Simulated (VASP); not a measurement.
# Si54Ni (a cell with a defect) in VASP: a series of runs, part 3 of 4

VASP 6.6.1.

### Step 4. Single point, PBE

Contents of INCAR:

```
PREC     = Accurate       # precision mode
ENCUT    = 520            # plane-wave cutoff, eV
EDIFF    = 1E-6           # SCF threshold, eV
ISMEAR   = 0              # smearing method
SIGMA    = 0.02           # smearing width, eV
LREAL    = Auto         
LASPH    = True           # aspherical terms in the spheres
NELM     = 60             # most SCF steps
ALGO     = Normal         # electronic algorithm
ISIF     = 2              # what is computed and relaxed
LWAVE    = False          # write WAVECAR
LCHARG   = True           # write CHGCAR
GGA      = PE             # functional
LELF     = True           # ELF
LVHAR    = True         
NBANDS   = 146            # bands
LUSENCCL = False
```

Contents of KPOINTS:

```
regular mesh
0
Gamma
  2 2 2
```

Contents of POSCAR:

```
Si54Ni
1.0
    8.2051406440      0.0000000000      8.2051406440
    8.2051406440      8.2051406440      0.0000000000
    0.0000000000      8.2051406440      8.2051406440
Si Ni
54 1
Direct
    0.2485912903      0.2483064689      0.2548569965
    0.2508212338      0.5832441767      0.2502926627
    0.2508205635      0.9157036212      0.2502923581
    0.5835303388      0.2505356811      0.2502922971
    0.5835973090      0.5833091970      0.2498484900
    0.5835309482      0.9157050227      0.2502913221
    0.9159909411      0.2505329999      0.2502941252
    0.9159924645      0.5832433846      0.2502934549
    0.9179214381      0.9176328386      0.2468760242
    0.2513061128      0.2510193413      0.5834794561
    0.2503654829      0.5827845259      0.5841273426
    0.2513068440      0.9142572109      0.5834789686
    0.5830712364      0.2500786506      0.5841294754
    0.5830710536      0.5827824540      0.5841305113
    0.5846008263      0.9172553313      0.5809501880
    0.9145462979      0.2510181226      0.5834809186
    0.9175414325      0.5843124095      0.5809541490
    0.9175418590      0.9172541126      0.5809560380
    0.2501681067      0.2498826759      0.9210474053
    0.2501684114      0.5789624098      0.9210473443
    0.2530704945      0.9144205231      0.9181468456
    0.5792469266      0.2498820665      0.9210500865
    0.5842299612      0.5839481866      0.9156030745
    0.5842295956      0.9162796016      0.9156023432
    0.9147036383      0.2527879887      0.9181503800
    0.9165656417      0.5839457491      0.9156025870
    0.9147044914      0.9144178419      0.9181517206
    0.1658156830      0.1655284241      0.1703819667
    0.1658170846      0.4983348461      0.1703815401
    0.1679382548      0.8326678721      0.1667869034
    0.4986189972      0.1655302522      0.1703837948
    0.5007080534      0.5004228664      0.1657508456
    0.5007073222      0.8331824275      0.1657499925
    0.8329547654      0.1676500208      0.1667899503
    0.8334710271      0.5004203070      0.1657502362
    0.8329548873      0.8326666533      0.1667917784
    0.1649518952      0.1646626863      0.5057862723
    0.1673681244      0.5004136039      0.4996334832
    0.1673689166      0.8326468487      0.4996329348
    0.5007004972      0.1670822061      0.4996334832
    0.5002118401      0.4999251906      0.5000003873
    0.5007015941      0.8326459346      0.4996325082
    0.8329346560      0.1670807436      0.4996350676
    0.8329347170      0.5004129336      0.4996345191
    0.8345819770      0.8342934993      0.4968951389
    0.1707528927      0.1704692900      0.8326157706
    0.1663382822      0.4997264737      0.8342693071
    0.1707547818      0.8262205725      0.8326146128
    0.5000112951      0.1660522420      0.8342716228
    0.5000109904      0.4997248284      0.8342729024
    0.5015834802      0.8340785730      0.8303194662
    0.8265040533      0.1704695947      0.8326185128
    0.8343610789      0.5013001213      0.8303236100
    0.8343603476      0.8340749168      0.8303260475
    0.0517425622      0.0514648095     -0.1546159969
```

Started as:

```sh
> cat potpaw_PBE.64/Si/POTCAR potpaw_PBE.64/Ni/POTCAR > POTCAR
> mpirun -np 1 vasp_std > vasp.out
```

Wall time 6.2 min (1 × NVIDIA H100 80GB with 1 thread of Intel Xeon Platinum 8481C at 2.70GHz (Sapphire Rapids), shared host); peak memory 2.1 GiB.

It converged, with:

```
Free energy            : -297.2038 eV
Pressure               : 0.3 GPa
Largest force          : 0.071 eV/Å
Band gap on the k mesh : 0.33 eV
```

Forces on the atoms (eV/Å):
```
Si  -0.001  0.001  0.003
Si   0.001  0.001  0.002
Si  -0.001 -0.001  0.002
Si   0.001  0.002  0.002
Si   0.005 -0.005  0.002
Si  -0.002 -0.001  0.002
Si  -0.001  0.003 -0.001
Si  -0.003  0.001 -0.001
Si  -0.001  0.001  0.002
Si   0.000  0.002  0.002
Si   0.000  0.000  0.003
Si  -0.002  0.000  0.002
Si   0.000  0.003  0.002
Si  -0.003  0.000  0.002
Si   0.000  0.000  0.000
Si  -0.002  0.002 -0.001
Si   0.000  0.000  0.000
Si   0.000  0.000  0.000
Si  -0.001  0.001  0.000
Si  -0.001  0.001  0.000
Si   0.000  0.000 -0.001
Si  -0.001  0.001  0.000
Si   0.003  0.001  0.000
Si  -0.001 -0.003  0.000
Si  -0.001 -0.001  0.000
Si   0.000  0.000 -0.003
Si   0.001  0.001  0.000
Si  -0.002  0.003  0.003
Si  -0.003  0.002  0.003
Si  -0.001  0.001 -0.001
Si  -0.003  0.003  0.002
Si  -0.002  0.001  0.001
Si  -0.001  0.002  0.001
Si  -0.001 -0.002  0.001
Si  -0.001  0.001  0.001
Si   0.002  0.001  0.001
Si  -0.003  0.003  0.004
Si  -0.001  0.001 -0.002
Si  -0.001  0.001 -0.002
Si  -0.001 -0.001  0.001
Si  -0.001  0.001 -0.001
Si   0.001  0.001  0.001
Si  -0.001 -0.001  0.000
Si   0.001  0.001  0.000
Si  -0.002  0.002  0.002
Si   0.005  0.005  0.007
Si   0.000  0.000  0.000
Si  -0.005 -0.005  0.007
Si   0.001 -0.001 -0.001
Si   0.001 -0.001 -0.001
Si  -0.003  0.003 -0.002
Si  -0.006  0.006 -0.005
Si  -0.003 -0.002  0.003
Si   0.002  0.003  0.003
Ni   0.041 -0.041 -0.041
```

Stress tensor (GPa, compression positive):
```
 0.32 -0.07 -0.07
-0.07  0.32  0.07
-0.07  0.07  0.32
```

Levels at points of the mesh, in eV from the valence-band top:
| k point | band 111 | band 112 | band 113 | band 114 | band 115 | band 116 |
| --- | --- | --- | --- | --- | --- | --- |
| (0.00, 0.00, 0.00) | -0.20 | 0.00 | 0.00 | 0.33 | 0.53 | 0.53 |
| (0.50, 0.00, 0.00) | -0.63 | -0.54 | -0.28 | 0.68 | 0.89 | 0.90 |
| (0.00, 0.50, 0.00) | -0.63 | -0.54 | -0.28 | 0.68 | 0.89 | 0.90 |
| (0.00, 0.00, 0.50) | -0.64 | -0.21 | -0.21 | 0.63 | 0.86 | 0.86 |
| (0.50, 0.50, 0.00) | -0.72 | -0.68 | -0.33 | 0.48 | 0.58 | 1.43 |
| (0.50, 0.00, 0.50) | -0.72 | -0.68 | -0.33 | 0.48 | 0.58 | 1.43 |

Spin polarisation is off, so any magnetic state and its effect on volume and gap are missing.

### Step 5. Single point, PBE

Contents of INCAR:

```
ALGO = Normal
EDIFF = 1E-7
ENCUT = 520
GGA = PE
ISIF = 2
ISMEAR = 0
LASPH = True
LCHARG = False
LREAL = Auto
LUSENCCL = False
LWAVE = False
NBANDS = 146
NELM = 100
PREC = Accurate
SIGMA = 0.02
```

Contents of KPOINTS:

```
k-points
0
Gamma
  2 2 2
```

Contents of POSCAR:

```
Si54Ni
1.0
    8.2051406440      0.0000000000      8.2051406440
    8.2051406440      8.2051406440      0.0000000000
    0.0000000000      8.2051406440      8.2051406440
Si Ni
54 1
Direct
    0.2483637500      0.2480332255      0.2555569235
    0.2507069762      0.5835340560      0.2501454989
    0.2507097793      0.9156190401      0.2501646333
    0.5838742086      0.2503520767      0.2501613426
    0.5835798809      0.5832491127      0.2499301461
    0.5838654336      0.9156231838      0.2501820614
    0.9159647989      0.2503580486      0.2502011957
    0.9159698567      0.5834956045      0.2502022316
    0.9176974322      0.9173503327      0.2476119043
    0.2514851469      0.2511393880      0.5835985278
    0.2503712720      0.5827592369      0.5841192379
    0.2514796625      0.9137650804      0.5836263152
    0.5831071895      0.2500143007      0.5841215535
    0.5831135879      0.5827722165      0.5841285613
    0.5844291046      0.9169934223      0.5816112370
    0.9140812846      0.2511164146      0.5836920667
    0.9173662374      0.5840841989      0.5816017308
    0.9173535624      0.9169642943      0.5815925902
    0.2502600612      0.2499526929      0.9212562378
    0.2502805362      0.5784504137      0.9212742752
    0.2517562574      0.9153977763      0.9174837857
    0.5787491289      0.2499857210      0.9212598940
    0.5842504362      0.5838938304      0.9158429241
    0.5842517768      0.9160257363      0.9158559647
    0.9157348821      0.2514299985      0.9175084044
    0.9163730795      0.5838930992      0.9158694928
    0.9157223899      0.9153543280      0.9175048091
    0.1657601081      0.1654106930      0.1707077381
    0.1657625456      0.4981116324      0.1707229724
    0.1675724475      0.8331069261      0.1662381620
    0.4984544053      0.1654177008      0.1707208396
    0.5006336489      0.5002810650      0.1659533406
    0.5006393160      0.8331342870      0.1659699765
    0.8334456771      0.1672297965      0.1662654011
    0.8334581084      0.5002923384      0.1659877702
    0.8334414725      0.8330799917      0.1662575401
    0.1646506816      0.1643282009      0.5066635882
    0.1671709309      0.5006329785      0.4995774208
    0.1671613028      0.8326259471      0.4995943614
    0.5009805655      0.1667995784      0.4995944832
    0.5002192135      0.4998687016      0.5000699169
    0.5009696577      0.8326388049      0.4996129473
    0.8329747528      0.1667837347      0.4996359207
    0.8329807856      0.5006114676      0.4996372004
    0.8343579711      0.8340094091      0.4976224878
    0.1708948769      0.1705728836      0.8327219235
    0.1661820996      0.4997474971      0.8342799712
    0.1709045050      0.8257437372      0.8327526360
    0.5000629700      0.1658424955      0.8342872227
    0.5000871012      0.4997922861      0.8342895384
    0.5007360846      0.8341114792      0.8310631464
    0.8260590274      0.1705582586      0.8328143047
    0.8344549834      0.5004041586      0.8310523604
    0.8344577865      0.8341127589      0.8310438292
    0.0566046361      0.0562876397     -0.1692000247
```

Started as:

```sh
> cat potpaw_PBE.64/Si/POTCAR potpaw_PBE.64/Ni/POTCAR > POTCAR
> mpirun -np 1 vasp_std > vasp.out
```

It took 7.8 min on 1 × NVIDIA H100 80GB with 1 thread of Intel Xeon Platinum 8481C at 2.70GHz (Sapphire Rapids), shared host; peak memory 2.3 GiB.

Results (log left out):

```yaml
Free_energy: -297.2102 eV
Pressure: 0.3 GPa
Largest_force: 0.021 eV/Å
Band_gap_on_the_k_mesh: 0.30 eV
```

Forces on the atoms (eV/Å):
```
Si   0.006 -0.005 -0.003
Si   0.002  0.001  0.002
Si  -0.001 -0.002  0.002
Si   0.002  0.001  0.001
Si   0.003 -0.002  0.005
Si  -0.001 -0.002  0.001
Si  -0.001  0.001 -0.002
Si  -0.001  0.001 -0.002
Si  -0.007  0.007  0.007
Si   0.001 -0.006 -0.007
Si  -0.001  0.001  0.003
Si   0.005 -0.002 -0.006
Si  -0.002  0.003  0.003
Si  -0.003  0.002  0.003
Si   0.000 -0.001 -0.003
Si   0.006 -0.006 -0.003
Si  -0.001 -0.003 -0.002
Si   0.004  0.001 -0.001
Si   0.002  0.001  0.001
Si   0.001 -0.001  0.001
Si   0.000 -0.005  0.013
Si   0.000  0.001  0.001
Si  -0.002  0.000 -0.002
Si   0.000  0.001 -0.002
Si  -0.002  0.014 -0.006
Si   0.001 -0.002 -0.002
Si  -0.016 -0.001 -0.004
Si   0.001  0.002  0.001
Si  -0.002 -0.001  0.001
Si  -0.003  0.004  0.003
Si  -0.001  0.001 -0.003
Si   0.000  0.000  0.000
Si   0.000  0.000 -0.001
Si  -0.003  0.003  0.004
Si   0.000 -0.001  0.001
Si  -0.004  0.004  0.004
Si  -0.006  0.008  0.010
Si   0.000  0.000  0.001
Si   0.000 -0.001  0.001
Si   0.001  0.002 -0.001
Si  -0.001  0.000 -0.002
Si  -0.002 -0.001 -0.001
Si   0.001  0.001 -0.002
Si  -0.001 -0.001 -0.001
Si   0.001 -0.001 -0.002
Si   0.019  0.007  0.008
Si   0.000  0.001 -0.001
Si  -0.005 -0.015  0.008
Si   0.001 -0.002  0.000
Si   0.000  0.000  0.000
Si   0.004 -0.003  0.000
Si  -0.005  0.008 -0.014
Si   0.004  0.001 -0.002
Si  -0.002 -0.004 -0.003
Ni   0.008 -0.009 -0.008
```

Stress tensor (GPa, compression positive):
```
 0.30 -0.06 -0.06
-0.06  0.30  0.06
-0.06  0.06  0.30
```

Levels at points of the mesh, in eV from the valence-band top:
```csv
k point,band 110,band 111,band 112,band 113,band 114,band 115,band 116,band 117
"(0.00, 0.00, 0.00)",-0.72,-0.20,0.00,0.00,0.30,0.57,0.57,0.61
"(0.50, 0.00, 0.00)",-0.59,-0.59,-0.55,-0.30,0.69,0.90,0.93,0.93
"(0.00, 0.50, 0.00)",-0.59,-0.59,-0.55,-0.30,0.69,0.90,0.93,0.93
"(0.00, 0.00, 0.50)",-0.63,-0.63,-0.21,-0.21,0.63,0.89,0.89,0.90
"(0.50, 0.50, 0.50)",-0.59,-0.59,-0.55,-0.30,0.69,0.90,0.93,0.93
"(0.50, 0.50, 0.00)",-0.74,-0.67,-0.65,-0.33,0.49,0.60,1.45,1.53
"(0.00, 0.50, 0.50)",-0.74,-0.67,-0.65,-0.33,0.49,0.60,1.45,1.53
"(0.50, 0.00, 0.50)",-0.74,-0.67,-0.65,-0.33,0.49,0.60,1.45,1.53
```

Spin polarisation is off, so any magnetic state and its effect on volume and gap are missing.

(Part 3 of 4 ends here.)
